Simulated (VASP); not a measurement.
CsI:

```xyz
2
Lattice="4.5809 0.2294 0.2294 0.2294 4.5809 0.2294 0.2294 0.2294 4.5809" Properties=species:S:1:pos:R:3 pbc="T T T"
Cs    0.0000    0.0000    0.0000
I     2.5199    2.5199    2.5199
```

This cell differs from its parent crystal: epitaxial 111 strain -5.6%.

Base run:

| Quantity | Value |
| --- | --- |
| Program | VASP 6.6.1 |
| Functional | r2SCAN |
| Potentials or basis | VASP PAW PBE potentials, release 64 (Cs_sv, I) |
| Cutoff | 550 eV |
| k mesh | 6 × 6 × 6 |
| Occupations | gaussian, width 0.01 eV |
| Spin | no spin polarisation |

Its results: band gap on the k mesh 4.59 eV (least direct gap 4.62 eV); pressure 0.8 GPa.

The run is repeated on the same cell with these changes: functional from r2SCAN to PBE; cutoff from 550 eV to 500 eV; occupations from gaussian, width 0.01 eV to fermi-dirac, width 0.02 eV. What comes out?

Band gap on the k mesh 3.89 eV (least direct gap 3.92 eV); pressure 1.2 GPa.

Caveats: spin-orbit coupling is left out, which moves the levels of the heavy elements; the PAW data sets were made with another functional, which shifts forces and pressure a little (at least some runs).

A k mesh can miss the band edges.

Wall times with 2 atoms in the input: PBE single point, 63 s; r2SCAN single point, 2.8 min. They ran on one MPI rank of Intel Xeon 8259CL. Launch command: `mpirun -np 1 vasp_std > vasp.out`. The times give a sense of scale, and aren't a controlled comparison. The hosts were shared with other jobs.
